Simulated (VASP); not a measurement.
Ti4W:

```xyz
5
Lattice="-1.5494 1.5494 7.7470 1.5494 -1.5494 7.7470 1.5494 1.5494 -7.7470" Properties=species:S:1:pos:R:3 pbc="T T T"
Ti    0.0000    0.0000   12.3952
Ti    0.0000    0.0000    6.1976
Ti    0.0000    0.0000    9.2964
Ti    0.0000    0.0000    3.0988
W     0.0000    0.0000    0.0000
```

```yaml
Program: VASP 6.6.1
Task: relaxation of cell and atoms
Functional: PBE
Potentials_or_basis: VASP PAW PBE potentials, release 64 (Ti_sv, W_sv)
Cutoff: 550 eV
k_mesh: 8 × 8 × 8
Occupations: gaussian, width 0.1 eV
Spin: no spin polarisation
```

At the start: pressure 18.9 GPa; volume 14.88 Å³/atom.

**Question.** Where does the relaxation end?

**Answer.** Over 13 steps the energy falls by 136.6 meV/atom and the volume is 16.89 Å³/atom (+13.5 %); space group I4/mmm (No. 139, to 0.1 Å) before and after.

Step by step:
| step | energy change (eV) | largest force (eV/Å) | pressure (GPa) | volume (Å³) |
| --- | --- | --- | --- | --- |
| 1 | 0.0000 | 0.8096 | 18.94 | 74.39 |
| 2 | 0.0052 | 1.1544 | -14.21 | 94.98 |
| 3 | -0.5218 | 0.9869 | -1.00 | 83.93 |
| 4 | -0.5221 | 0.9828 | -0.62 | 83.70 |
| 5 | -0.5957 | 0.6769 | -0.27 | 83.84 |
| 6 | -0.6498 | 0.2562 | 0.80 | 84.09 |
| 7 | -0.6635 | 0.1827 | -1.10 | 85.38 |
| 8 | -0.6640 | 0.1644 | -1.49 | 85.67 |
| 9 | -0.6737 | 0.1128 | -1.05 | 85.45 |
| 10 | -0.6797 | 0.1601 | -0.33 | 85.12 |
| 11 | -0.6798 | 0.1689 | -0.23 | 85.08 |
| 12 | -0.6815 | 0.1288 | -0.09 | 84.93 |
| 13 | -0.6830 | 0.0049 | 0.34 | 84.45 |

Final structure:
```
CELL_PARAMETERS angstrom
-1.58859 1.58859 8.36625
1.58859 -1.58859 8.36625
1.58859 1.58859 -8.36625
ATOMIC_POSITIONS crystal
Ti 0.80208 0.80208 0.00000
Ti 0.40973 0.40973 0.00000
Ti 0.59027 0.59027 0.00000
Ti 0.19792 0.19792 0.00000
W 0.00000 0.00000 0.00000
```

Time and hardware: the PBE cell relaxation behind this (5 atoms in its input) needed 32 min of wall time on 8 MPI ranks of Intel Xeon Platinum 8259CL (Skylake/Cascade Lake). The command was `mpirun -np 8 vasp_std > vasp.out`. The host was shared with other jobs.
